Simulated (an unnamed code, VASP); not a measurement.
## AgHBr: VASP beside the unnamed code

```
CELL_PARAMETERS angstrom
3.29313 0.00000 0.00000
-1.64657 2.85194 0.00000
0.00000 0.00000 9.76059
ATOMIC_POSITIONS crystal
Ag 0.33333 0.66667 0.64399
Ag 0.66667 0.33333 0.35601
H 0.33333 0.66667 0.44163
H 0.66667 0.33333 0.55837
Br 0.33333 0.66667 0.16881
Br 0.66667 0.33333 0.83119
```

Alike in both runs: task single point; functional PBEsol; k mesh 6 × 6 × 2; occupations gaussian, width 0.1 eV; no spin polarisation.

|  | VASP | unnamed code |
| --- | --- | --- |
| version | VASP 6.6.1 | unnamed code |
| potentials or method | VASP PAW PBE potentials, release 64 (Ag, H, Br) | scalar-relativistic, plane waves, PAW |
| plane-wave cutoff (eV) | 520 | 420 |
| valence electrons in the cell | 38 | 54 |

```csv
,VASP,unnamed code,unnamed code less VASP
gap on the k mesh at the Fermi level (eV),none,none,-
pressure (GPa),8.5,8.6,+0.10
"traceless stress, the component that is largest in VASP (GPa)",-5.00,-5.00,-0.006
rms of the force components (eV/Å),0.750,0.751,+0.0010
```

VASP's potentials were made for PBE, not for PBEsol. Atom by atom the forces differ by 0.001 eV/Å (rms over components). A gap of «none» marks a metal or a gap that the smearing closes. The functional is the same, so the differences come from potentials, cutoffs and numerics. VASP's potentials hold 38 valence electrons a cell and the unnamed code's 54, so a difference there can come from the potentials and not from the codes.

The k mesh is coarse, so the values compare programs but aren't converged.

Time and hardware:

|  | VASP | unnamed code |
| --- | --- | --- |
| wall time | not given | 1.5 s |
| run on | 1 core | 1 thread |
| processor | Intel Xeon Platinum 8488C (Sapphire Rapids) | not recorded |
| launch command | `mpirun -np 1 vasp_std > vasp.out` | `dft run input.yaml --threads 1 --pin off --max-ram 1331MiB --backend cpu --events-out ev --progress --plain --runs-dir out` |

Each run was timed once on a shared host, so it is rough. A time includes anything else that the run computed. The unnamed code was a development build.
